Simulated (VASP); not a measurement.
# PaSb (Pm-3m) in VASP: a series of runs

Runs on PaSb. Level: PBE+U. Tasks: single point.

Everything below comes from runs of VASP 6.6.1. Logs are shortened: lines on timing, memory, paths and dates and some standing lists are left out, and cuts for length are marked.

## Step 1: The cell of the first run

Symmetry: Pm-3m, No. 221, cubic system. The conventional cell has a = 3.867 Å, b = 3.867 Å, c = 3.867 Å, α = 90.00°, β = 90.00°, γ = 90.00°. Within 4.4 Å of Pa (site symmetry m-3m) lie 8 Sb at 3.35 Å and 6 Pa at 3.87 Å. Within 4.4 Å of Sb (site symmetry m-3m) lie 8 Pa at 3.35 Å and 6 Sb at 3.87 Å.

## Step 2: Single point, PBE+U, collinear spin

File INCAR:

```
SYSTEM = PaSb
ALGO     = Normal         ! electronic algorithm
EDIFF    = 1E-6           ! SCF threshold, eV
ENCUT    = 520            ! plane-wave cutoff, eV
GGA      = PE             ! functional
ISIF     = 2              ! what is computed and relaxed
ISMEAR   = 0              ! smearing method
ISPIN    = 2              ! spin polarisation
LASPH    = .True.         ! aspherical terms in the spheres
LCHARG   = .False.        ! write CHGCAR
LDAU     = .True.         ! DFT+U
LDAUJ    = 0 0          
LDAUL    = 3 -1           ! shell
LDAUPRINT= 1            
LDAUTYPE = 2            
LDAUU    = 3 0            ! U, eV
LMAXMIX  = 6              ! l up to which the mixer works
LORBIT   = 11             ! projections on sites
LREAL    = .False.        ! projectors in reciprocal space
LWAVE    = .False.        ! write WAVECAR
MAGMOM   = 2 0            ! initial moments
NBANDS   = 20             ! bands
NELM     = 150            ! most SCF steps
PREC     = Accurate       ! precision mode
SIGMA    = 0.05           ! smearing width, eV
```

File KPOINTS:

```
k-points
0
Gamma
  8 8 8
  0 0 0
```

File POSCAR:

```
PaSb
1.0
    3.8665384008      0.0000000000      0.0000000000
    0.0000000000      3.8665384008      0.0000000000
    0.0000000000      0.0000000000      3.8665384008
Pa Sb
1 1
Direct
    0.0000000000      0.0000000000      0.0000000000
    0.5000000000      0.5000000000      0.5000000000
```

Potentials or basis: VASP PAW PBE potentials, release 64 (Pa, Sb).

On the command line:

```sh
$ cat potpaw_PBE.64/Pa/POTCAR potpaw_PBE.64/Sb/POTCAR > POTCAR
$ mpirun -np 1 vasp_std > vasp.out
```

OUTCAR:

```text
SYSTEM = PaSb
   EDIFF = 1E-6
   ENCUT = 520
   GGA = PE
   ISIF = 2
   ISMEAR = 0
   ISPIN = 2
   LASPH = .True.
   LORBIT = 11
   LREAL = .False.
   NELM = 150
   PREC = Accurate

 ion  position               nearest neighbor table
   1  0.000  0.000  0.000-   2 3.35   2 3.35   2 3.35   2 3.35   2 3.35   2 3.35   2 3.35   2 3.35

   2  0.500  0.500  0.500-   1 3.35   1 3.35   1 3.35   1 3.35   1 3.35   1 3.35   1 3.35   1 3.35

  LATTYP: Found a simple cubic cell.
 ALAT       =     3.8665384008

  Lattice vectors:

 A1 = (   3.8665384008,   0.0000000000,   0.0000000000)
 A2 = (   0.0000000000,   3.8665384008,   0.0000000000)
 A3 = (   0.0000000000,   0.0000000000,   3.8665384008)

Analysis of symmetry for initial positions (statically):
=====================================================================
 Subroutine PRICEL returns:
 Original cell was already a primitive cell.

 Routine SETGRP: Setting up the symmetry group for a
 simple cubic supercell.

 Subroutine GETGRP returns: Found 48 space group operations
 (whereof 48 operations were pure point group operations)
 out of a pool of 48 trial point group operations.

The static configuration has the point symmetry O_h .

Analysis of symmetry for dynamics (positions and initial velocities):
=====================================================================
 Subroutine PRICEL returns:
 Original cell was already a primitive cell.

 Routine SETGRP: Setting up the symmetry group for a
 simple cubic supercell.

 Subroutine GETGRP returns: Found 48 space group operations
 (whereof 48 operations were pure point group operations)
 out of a pool of 48 trial point group operations.

The dynamic configuration has the point symmetry O_h .

Analysis of structural, dynamic, and magnetic symmetry:
=====================================================================
 Subroutine PRICEL returns:
 Original cell was already a primitive cell.

 Routine SETGRP: Setting up the symmetry group for a
 simple cubic supercell.

 Subroutine GETGRP returns: Found 48 space group operations
 (whereof 48 operations were pure point group operations)
 out of a pool of 48 trial point group operations.

The overall configuration has the point symmetry O_h .

 Subroutine INISYM returns: Found 48 space group operations
 (whereof 48 operations are pure point group operations),
 and found     1 'primitive' translations

----------------------------------------------------------------------------------------

                                     Primitive cell

  volume of cell :      57.8052

  direct lattice vectors                    reciprocal lattice vectors
     3.866538401  0.000000000  0.000000000     0.258629269  0.000000000  0.000000000
     0.000000000  3.866538401  0.000000000     0.000000000  0.258629269  0.000000000
     0.000000000  0.000000000  3.866538401     0.000000000  0.000000000  0.258629269

  length of vectors
     3.866538401  3.866538401  3.866538401     0.258629269  0.258629269  0.258629269

  position of ions in fractional coordinates (direct lattice)
     0.000000000  0.000000000  0.000000000
     0.500000000  0.500000000  0.500000000

  ion indices of the primitive-cell ions
   primitive index   ion index
                 1           1
                 2           2

----------------------------------------------------------------------------------------

 KPOINTS: k-points

Automatic generation of k-mesh.
[... 73 lines left out ...]
   ISYM   =      2    0-nonsym 1-usesym 2-fastsym
   POTIM  = 0.5000    time-step for ionic-motion
   TEBEG  =    0.0;   TEEND  =   0.0 temperature during run
   PSTRESS=    0.0 pullay stress
   NELECT =      18.0000    total number of electrons
   NUPDOWN=      -1.0000    fix difference up-down
   EMIN   =  10.00;   EMAX   =-10.00  energy-range for DOS
   EFERMI =   0.00;   METHOD = LEGACY
   ISMEAR =     0;   SIGMA  =   0.05  broadening in eV -4-tet -1-fermi 0-gaus
   EFERMI_NEDOS =   21; number of points for ismear=-14 and -15
   IALGO  =     38    algorithm
   IMIX   =      4    mixing-type and parameters
     AMIX     =   0.40;   BMIX     =  1.00
     AMIX_MAG =   1.60;   BMIX_MAG =  1.00
  volume/ion in A,a.u.               =      28.90       195.04
  Fermi-wavevector in a.u.,A,eV,Ry     =   1.109626  2.096889 16.752447  1.231270
  Thomas-Fermi vector in A             =   2.246168
   LORBIT       =     11    0 simple, 1 ext, 2 COOP (PROOUT), +10 PAW based schemes
 LDA+U is selected, type is set to LDAUTYPE =  2
   angular momentum for each species LDAUL =     3   -1
   U (eV)           for each species LDAUU =   3.0  0.0
   J (eV)           for each species LDAUJ =   0.0  0.0
   GGA     = PE    functional components
   LHFCALC =     F    Hartree Fock is set to
   AEXX    =    0.0000 exact exchange contribution
   IVDW    =     0    specifies the selected vdW correction
   LEPSILON=     F    determine dielectric tensor
[... 39 lines left out ...]
  o =  0.0174  v =  0.6124  0.0000 -0.7906  0.0000 -0.0000 -0.0000  0.0000  0.0000  0.0000  0.0000  0.0000  0.0000  0.0000  0.0000      0.0000  0.0000  0.0000  0.0000  0.0000  0.0000  0.0000  0.0000  0.0000  0.0000  0.0000  0.0000  0.0000  0.0000
  o =  0.0174  v =  0.0000 -0.0000  0.0000  0.0000 -0.5284  0.7438 -0.4093  0.0000  0.0000  0.0000  0.0000  0.0000  0.0000  0.0000      0.0000  0.0000  0.0000  0.0000  0.0000  0.0000  0.0000  0.0000  0.0000  0.0000  0.0000  0.0000  0.0000  0.0000
  o =  0.0429  v =  0.0000  0.0000  0.0000  0.0000  0.0000  0.0000  0.0000  0.0046 -0.0000  0.0036 -0.9933 -0.0706  0.0000  0.0912      0.0000  0.0000  0.0000  0.0000  0.0000  0.0000  0.0000  0.0000  0.0000  0.0000  0.0000  0.0000  0.0000  0.0000
  o =  0.0429  v =  0.0000  0.0000  0.0000  0.0000  0.0000  0.0000  0.0000  0.7905  0.0000  0.6123  0.0066 -0.0035 -0.0000  0.0045      0.0000  0.0000  0.0000  0.0000  0.0000  0.0000  0.0000  0.0000  0.0000  0.0000  0.0000  0.0000  0.0000  0.0000
  o =  0.0429  v =  0.0000  0.0000  0.0000  0.0000  0.0000  0.0000  0.0000 -0.0051  0.0000 -0.0039  0.1153 -0.6083  0.0000  0.7853      0.0000  0.0000  0.0000  0.0000  0.0000  0.0000  0.0000  0.0000  0.0000  0.0000  0.0000  0.0000  0.0000  0.0000
  o =  0.1279  v =  0.0000  0.0000  0.0000  0.0000  0.0000  0.0000  0.0000 -0.0000  1.0000 -0.0000  0.0000 -0.0000 -0.0000 -0.0000      0.0000  0.0000  0.0000  0.0000  0.0000  0.0000  0.0000  0.0000  0.0000  0.0000  0.0000  0.0000  0.0000  0.0000
  o =  0.1286  v =  0.0000 -0.0000  0.0000 -0.4325 -0.5521  0.0000  0.7128  0.0000  0.0000  0.0000  0.0000  0.0000  0.0000  0.0000      0.0000  0.0000  0.0000  0.0000  0.0000  0.0000  0.0000  0.0000  0.0000  0.0000  0.0000  0.0000  0.0000  0.0000
  o =  0.1286  v = -0.7906  0.0000 -0.6124  0.0000 -0.0000 -0.0000  0.0000  0.0000  0.0000  0.0000  0.0000  0.0000  0.0000  0.0000      0.0000  0.0000  0.0000  0.0000  0.0000  0.0000  0.0000  0.0000  0.0000  0.0000  0.0000  0.0000  0.0000  0.0000
  o =  0.1286  v =  0.0000 -0.0000 -0.0000 -0.9016  0.2649 -0.0000 -0.3420  0.0000  0.0000  0.0000  0.0000  0.0000  0.0000  0.0000      0.0000  0.0000  0.0000  0.0000  0.0000  0.0000  0.0000  0.0000  0.0000  0.0000  0.0000  0.0000  0.0000  0.0000
  o =  0.1694  v =  0.0000  1.0000  0.0000 -0.0000 -0.0000 -0.0000  0.0000  0.0000  0.0000  0.0000  0.0000  0.0000  0.0000  0.0000      0.0000  0.0000  0.0000  0.0000  0.0000  0.0000  0.0000  0.0000  0.0000  0.0000  0.0000  0.0000  0.0000  0.0000

 number of electron      17.9999999 magnetization       0.4113796

 Free energy of the ion-electron system (eV)
  ---------------------------------------------------
  ext. energy  EPLUGINS =         0.00000000
  ---------------------------------------------------
  free energy    TOTEN  =       -12.83524765 eV

  energy without entropy =      -12.83219267  energy(sigma->0) =      -12.83372016

 E-fermi :   9.5230     XC(G=0): -10.7246

 val. band max:        9.5006109072   @ k =   0.2500   0.2500   0.0000
 cond. band min:       9.5279883085   @ k =   0.3750   0.2500   0.2500
 fundamental gap:      0.0273774013
 Fermi energy:         9.5230424077

 spin component 1

 k-point     1 :       0.0000    0.0000    0.0000
  band No.  band energies     occupation
      1     -34.0515      1.00000
      2      -9.9445      1.00000
      3      -9.9445      1.00000
      4      -9.9445      1.00000
      5      -1.0211      1.00000
      6       7.8749      1.00000
[... 1097 lines left out ...]
     19      14.5823      0.00000
     20      14.6904      0.00000

 [... further k-points ...]
[... 5 lines left out ...]
  --------------------------------------------------------------------------------------
  -------------------------------------------------------------------------------------
  Total       -3.3621227     -3.3621227     -3.3621227     -0.0000000     -0.0000000      0.0000000
  in kB      -93.1873920    -93.1873920    -93.1873920     -0.0000000     -0.0000000      0.0000000
  external PRESSURE =     -93.1873920 kB  Pullay stress =       0.0000000 kB

 VOLUME and BASIS-vectors are now :
 -----------------------------------------------------------------------------
  energy-cutoff  :      520.00
  volume of cell :       57.81
      direct lattice vectors                 reciprocal lattice vectors
     3.866538401  0.000000000  0.000000000     0.258629269  0.000000000  0.000000000
     0.000000000  3.866538401  0.000000000     0.000000000  0.258629269  0.000000000
     0.000000000  0.000000000  3.866538401     0.000000000  0.000000000  0.258629269

 POSITION                                       TOTAL-FORCE (eV/Angst)
 -----------------------------------------------------------------------------------
      0.00000      0.00000      0.00000         0.000000      0.000000      0.000000
      1.93327      1.93327      1.93327         0.000000      0.000000      0.000000
 -----------------------------------------------------------------------------------
    total drift:                               -0.000000     -0.000000     -0.000000

  FREE ENERGIE OF THE ION-ELECTRON SYSTEM (eV)
  ---------------------------------------------------
  free  energy   TOTEN  =       -12.8352476469 eV

  energy  without entropy=      -12.8321926717  energy(sigma->0) =      -12.83372016

 total charge

# of ion       s       p       d       f       tot
--------------------------------------------------
    1        2.162   5.855   1.375   0.906  10.299
    2        1.114   1.318   0.030   0.000   2.463
--------------------------------------------------
tot          3.276   7.173   1.405   0.906  12.761

 magnetization (x)

# of ion       s       p       d       f       tot
--------------------------------------------------
    1        0.016   0.008   0.048   0.302   0.373
    2       -0.003  -0.025   0.002   0.000  -0.026
--------------------------------------------------
tot          0.013  -0.018   0.050   0.302   0.347
```

Run time: 47 s. Hardware: 1 thread of Intel Xeon 6975P-C (Granite Rapids), shared host; peak memory 0.24 GiB.

What came out:

```
Free energy                                           : -12.8352 eV
Pressure                                              : -9.3 GPa
Net moment                                            : 0.41 μB per cell
Site moments                                          : Pa +0.37; Sb -0.03 μB
Valence electrons inside the program's atomic spheres : Pa 10.30; Sb 2.46
```

Eigenvalues of the final occupation matrices:
```csv
site,spin,trace,eigenvalues
site 1 f,1,0.61,0.02 0.02 0.02 0.13 0.13 0.13 0.17
site 1 f,2,0.30,0.02 0.02 0.02 0.04 0.04 0.04 0.13
```

Caveat: the cell stands under tension; a moment this small can come from the mesh or the smearing; spin-orbit coupling is left out, which moves the levels of the heavy elements; the U is typed as a test and isn't derived for this compound.

## Step 3: Single point, PBE+U, collinear spin

This run uses another cell than the first one, of 27.84 Å³/atom.

File POSCAR:

```
PaSb
1.0
    3.8185965828      0.0000000000      0.0000000000
    0.0000000000      3.8185965828      0.0000000000
    0.0000000000      0.0000000000      3.8185965828
Pa Sb
1 1
Direct
    0.0000000000      0.0000000000      0.0000000000
    0.5000000000      0.5000000000      0.5000000000
```

File INCAR.step1:

```
  ALGO = Fast
  EDIFF = 1E-7
  ENCUT = 520
  GGA = PE
  ISIF = 2
  ISMEAR = 0
  ISPIN = 2
  LASPH = True
  LCHARG = True
  LDAU = True
  LDAUJ = 0 0
  LDAUL = 3 -1
  LDAUPRINT = 1
  LDAUTYPE = 2
  LDAUU = 3 0
  LMAXMIX = 6
  LREAL = False
  LWAVE = False
  MAGMOM = 1.29 0
  NBANDS = 20
  NELM = 150
  PREC = Accurate
  SIGMA = 0.05
```

File KPOINTS.step1:

```
k-points
0
Gamma
  8 8 8
```

File INCAR.step2:

```
  ALGO = Fast
  EDIFF = 1E-7
  ENCUT = 520
  GGA = PE
  ICHARG = 11
  ISIF = 2
  ISMEAR = -5
  ISPIN = 2
  LASPH = True
  LCHARG = False
  LDAU = True
  LDAUJ = 0 0
  LDAUL = 3 -1
  LDAUPRINT = 1
  LDAUTYPE = 2
  LDAUU = 3 0
  LMAXMIX = 6
  LORBIT = 10
  LREAL = False
  LWAVE = False
  MAGMOM = 1.29 0
  NBANDS = 20
  NEDOS = 2001
  NELM = 150
  PREC = Accurate
  SIGMA = 0.05
```

File KPOINTS.step2:

```
k-points
0
Gamma
  12 12 12
```

Potentials or basis: VASP PAW PBE potentials, release 64 (Pa, Sb).

On the command line:

```sh
$ cat potpaw_PBE.64/Pa/POTCAR potpaw_PBE.64/Sb/POTCAR > POTCAR
$ cp INCAR.step1 INCAR
$ cp KPOINTS.step1 KPOINTS
$ mpirun -np 1 vasp_std > vasp.out
$ cp INCAR.step2 INCAR
$ cp KPOINTS.step2 KPOINTS
$ mpirun -np 1 vasp_std > vasp.out
```

Run time: 3.1 min. Hardware: 1 thread of Intel Xeon 6975P-C (Granite Rapids), shared host; peak memory 0.29 GiB.

The run converged. Its results:

| Property | Result |
| --- | --- |
| Net moment | 0.37 μB per cell |
| Site moments | Pa +0.27; Sb -0.02 μB |
| Valence electrons inside the program's atomic spheres | Pa 10.34; Sb 2.49 |

Levels at points of the mesh, in eV from the Fermi level:
Spin up:
| k point | band 7 | band 8 | band 9 | band 10 | band 11 | band 12 |
| --- | --- | --- | --- | --- | --- | --- |
| (0.00, 0.00, 0.00) | -1.78 | -0.64 | -0.64 | -0.64 | 0.49 | 0.71 |
| (0.50, 0.00, 0.00) | -1.42 | -1.42 | -1.04 | 0.16 | 0.23 | 0.37 |
| (0.50, 0.50, 0.00) | -2.65 | -1.63 | -0.70 | 0.31 | 0.31 | 0.94 |
| (0.50, 0.50, 0.50) | -4.56 | -4.56 | 0.41 | 0.41 | 0.41 | 0.87 |
Spin down:
| k point | band 6 | band 7 | band 8 | band 9 | band 10 | band 11 | band 12 | band 13 |
| --- | --- | --- | --- | --- | --- | --- | --- | --- |
| (0.00, 0.00, 0.00) | -1.62 | -1.62 | -0.45 | -0.45 | -0.45 | 0.80 | 0.83 | 0.83 |
| (0.50, 0.00, 0.00) | -5.45 | -1.39 | -1.39 | -0.84 | 0.26 | 0.66 | 0.67 | 0.88 |
| (0.50, 0.50, 0.00) | -2.64 | -2.64 | -1.45 | -0.53 | 0.73 | 0.73 | 1.23 | 1.23 |
| (0.50, 0.50, 0.50) | -4.54 | -4.54 | -4.54 | 0.85 | 0.85 | 0.85 | 1.16 | 1.29 |

Eigenvalues of the final occupation matrices:
```csv
site,spin,trace,eigenvalues
site 1 f,1,0.58,0.02 0.02 0.02 0.12 0.12 0.12 0.17
site 1 f,2,0.32,0.02 0.02 0.02 0.05 0.05 0.05 0.13
```

Caveat: a moment this small can come from the mesh or the smearing; spin-orbit coupling is left out, which moves the levels of the heavy elements; the U is typed as a test and isn't derived for this compound.

## Step 4: Single point, PBE+U, collinear spin (27.28 Å³/atom)

This run uses another cell than the first one, of 27.28 Å³/atom.

File INCAR:

```
ALGO = Normal ; EDIFF = 1E-6
ENCUT = 520 ; GGA = PE
ISIF = 2 ; ISMEAR = 0
ISPIN = 2 ; LASPH = T
LCHARG = T ; LDAU = T
LDAUJ = 0 0 ; LDAUL = 3 -1
LDAUPRINT = 1 ; LDAUTYPE = 2
LDAUU = 3 0 ; LELF = T
LMAXMIX = 6 ; LORBIT = 11
LREAL = F ; LVHAR = T
LWAVE = F ; MAGMOM = 1.28 -0.03
NBANDS = 20 ; NELM = 150
PREC = Accurate ; SIGMA = 0.05
```

File KPOINTS:

```
k-points
0
Gamma
  8 8 8
```

File POSCAR:

```
PaSb
1.0
    3.7929676456      0.0000000000      0.0000000000
    0.0000000000      3.7929676456      0.0000000000
    0.0000000000      0.0000000000      3.7929676456
Pa Sb
1 1
Direct
    0.0000000000      0.0000000000      0.0000000000
    0.5000000000      0.5000000000      0.5000000000
```

On the command line:

```sh
$ cat potpaw_PBE.64/Pa/POTCAR potpaw_PBE.64/Sb/POTCAR > POTCAR
$ mpirun -np 1 vasp_std > vasp.out
```

Wall time 32 s (1 thread of Intel Xeon 6975P-C (Granite Rapids), shared host); peak memory 0.22 GiB.

Results (log left out):

```
Free energy                                           : -12.9842 eV
Pressure                                              : -5.2 GPa
Net moment                                            : 0.36 μB per cell
Site moments                                          : Pa +0.32; Sb -0.02 μB
Valence electrons inside the program's atomic spheres : Pa 10.38; Sb 2.50
```

Levels at points of the mesh, in eV from the Fermi level:
Spin up:
```tsv
k point	band 7	band 8	band 9	band 10	band 11	band 12
(0.00, 0.00, 0.00)	-1.84	-0.62	-0.62	-0.62	0.55	0.74
(0.50, 0.00, 0.00)	-1.45	-1.45	-1.08	0.15	0.27	0.42
(0.50, 0.50, 0.00)	-2.67	-1.65	-0.70	0.35	0.35	1.01
(0.50, 0.50, 0.50)	-4.66	-4.66	0.46	0.46	0.46	0.95
```
Spin down:
```csv
k point,band 6,band 7,band 8,band 9,band 10,band 11,band 12,band 13
"(0.00, 0.00, 0.00)",-1.68,-1.68,-0.44,-0.44,-0.44,0.83,0.86,0.86
"(0.50, 0.00, 0.00)",-5.53,-1.42,-1.42,-0.88,0.26,0.68,0.70,0.91
"(0.50, 0.50, 0.00)",-2.65,-2.65,-1.47,-0.54,0.76,0.76,1.25,1.25
"(0.50, 0.50, 0.50)",-4.64,-4.64,-4.64,0.87,0.87,0.87,1.23,1.34
```

Eigenvalues of the final occupation matrices:
| site | spin | trace | eigenvalues |
| --- | --- | --- | --- |
| site 1 f | 1 | 0.58 | 0.02 0.02 0.02 0.12 0.12 0.12 0.17 |
| site 1 f | 2 | 0.33 | 0.02 0.02 0.02 0.05 0.05 0.05 0.14 |

Caveat: the cell stands under tension; a moment this small can come from the mesh or the smearing; spin-orbit coupling is left out, which moves the levels of the heavy elements; the U is typed as a test and isn't derived for this compound.

## Step 5: Overview

```csv
cell,k mesh for the DOS,occupations for the DOS,gap on the mesh (eV),pressure (GPa),moment (μB)
"a = 3.867 Å, 2 atoms",-,-,none,-9.3,0.41
"a = 3.819 Å, 2 atoms",12 × 12 × 12,tetrahedron,-,-,0.37
"a = 3.793 Å, 2 atoms",-,-,none,-5.2,0.36
```

Alike in all rows: task single point; level PBE+U; potentials or basis VASP PAW PBE potentials, release 64 (Pa, Sb); spin collinear; Pa f U = 3.0 eV; k mesh 8 × 8 × 8; cutoff (eV) 520; smearing gaussian 0.05 eV.

Caveats: a moment this small can come from the mesh or the smearing; spin-orbit coupling is left out, which moves the levels of the heavy elements; the U is typed as a test and isn't derived for this compound; the cell stands under tension (at least some runs).

Absolute energies hang on the potentials; compare differences alone.

The gap in the log of VASP goes by the Fermi energy; the results here count the filled bands.